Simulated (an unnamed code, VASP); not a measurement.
# One calculation of CsPdSe3, two programs

File POSCAR:

```
CsPdSe3
1.0
    0.0000000000      7.4332430400      0.0000000000
    7.4332430400      0.0000000000      0.0000000000
    3.7166220200      3.7166220200     -5.4250832000
Pd Se Cs
2 6 2
Direct
    0.0000000000      0.0000000000      0.0000000000
    0.5000000000      0.5000000000      0.0000000000
    0.2258000000      0.2258000000      0.0000000000
    0.2258000000      0.7742000000      0.0000000000
    0.7742000000      0.7742000000      0.0000000000
    0.7742000000      0.2258000000      0.0000000000
    0.7139000000      0.7139000000      0.5722000000
    0.2861000000      0.2861000000      0.4278000000
    0.7500000000      0.2500000000      0.5000000000
    0.2500000000      0.7500000000      0.5000000000
```

Contents of INCAR.step1:

```
ALGO = Normal
EDIFF = 1E-4
ENCUT = 520
GGA = PE
ISMEAR = -1
LASPH = T
LCHARG = F
LREAL = F
LWAVE = T
NBANDS = 48
NELM = 100
PREC = Accurate
SIGMA = 0.1
```

Contents of INCAR.step2:

```
ALGO = Normal
EDIFF = 1E-6
ENCUT = 520
ISIF = 2
ISMEAR = -1
ISTART = 1
LASPH = T
LCHARG = F
LMIXTAU = T
LREAL = F
LWAVE = F
METAGGA = R2SCAN
NBANDS = 48
NELM = 100
PREC = Accurate
SIGMA = 0.1
```

The input KPOINTS:

```
k-points
0
Gamma
  4 4 4
```

Input for the unnamed code:

```yaml
crystal:
  lattice:
    - [0.0, 7.43324304, 0.0]
    - [7.43324304, 0.0, 0.0]
    - [3.71662202, 3.71662202, -5.4250832]
  atoms:
    - { symbol: Pd, position: [0.0, 0.0, 0.0] }
    - { symbol: Pd, position: [0.5, 0.5, 0.0] }
    - { symbol: Se, position: [0.2258, 0.2258, 0.0] }
    - { symbol: Se, position: [0.2258, 0.7742, 0.0] }
    - { symbol: Se, position: [0.7742, 0.7742, 0.0] }
    - { symbol: Se, position: [0.7742, 0.2258, 0.0] }
    - { symbol: Se, position: [0.7139, 0.7139, 0.5722] }
    - { symbol: Se, position: [0.2861, 0.2861, 0.4278] }
    - { symbol: Cs, position: [0.75, 0.25, 0.5] }
    - { symbol: Cs, position: [0.25, 0.75, 0.5] }
  symmetry: { tolerance: 0.0003 }
kpoints:
  mp_grid: { grid: [4, 4, 4], shift: [0, 0, 0] }
magnetization:
  spin_polarized: false
scf:
  occupations: { method: fermi_dirac }
hamiltonian:
  pseudopotentials: { kind: paw }
  xc: r2scan
basis:
  ecutwfc: 500
  ecutrho_ratio: 4
output:
  forces: true
  stress: true
  eigenvalues: true
```

Alike in both runs: task single point; functional r2SCAN; k mesh 4 × 4 × 4; no spin polarisation.

|  | VASP | unnamed code |
| --- | --- | --- |
| version | VASP 6.6.1 | unnamed code |
| potentials or method | VASP PAW PBE potentials, release 64 (Pd, Se, Cs_sv), cutoff 520 eV | PAW plane waves |
| occupations | fermi-dirac, width 0.1 eV | fermi-dirac |
| valence electrons in the cell | 74 | 150 |

The unnamed code gave:

| Quantity | Value |
| --- | --- |
| gap on the k mesh at the Fermi level (eV) | none |
| pressure (GPa) | 0.2 |
| traceless stress, the component that is largest in VASP (GPa) | 0.68 |
| rms of the force components (eV/Å) | 0.463 |

Question: Estimate VASP's values.

Answer: gap on the k mesh at the Fermi level (eV): none; pressure (GPa): 0.2; traceless stress, the component that is largest in VASP (GPa): 0.66; rms of the force components (eV/Å): 0.459.

VASP's potentials were made for PBE, not for r2SCAN. Atom by atom the forces differ by 0.006 eV/Å (rms over components). A gap of «none» marks a metal or a gap that the smearing closes. VASP's potentials hold 74 valence electrons a cell and the unnamed code's 150, so a difference there can come from the potentials and not from the codes. The unnamed code's warnings: structure snapped to symmetry.

Neither program's run includes spin-orbit coupling.

How long it took:

|  | unnamed code | VASP |
| --- | --- | --- |
| wall time | 44 s | not given |
| run on | 1 thread | 1 core |
| processor | Arm Neoverse V2 | Intel Xeon Platinum 8488C (Sapphire Rapids) |
| launch command | `dft run input.yaml --threads 1 --pin off --max-ram 2560MiB --backend cpu --events-out ev --progress --plain --runs-dir out` | `mpirun -np 1 vasp_std > vasp.out` |

Each run was timed once on a host shared with other jobs, which can slow it. A time includes anything else that the run computed. The unnamed code was a development build.
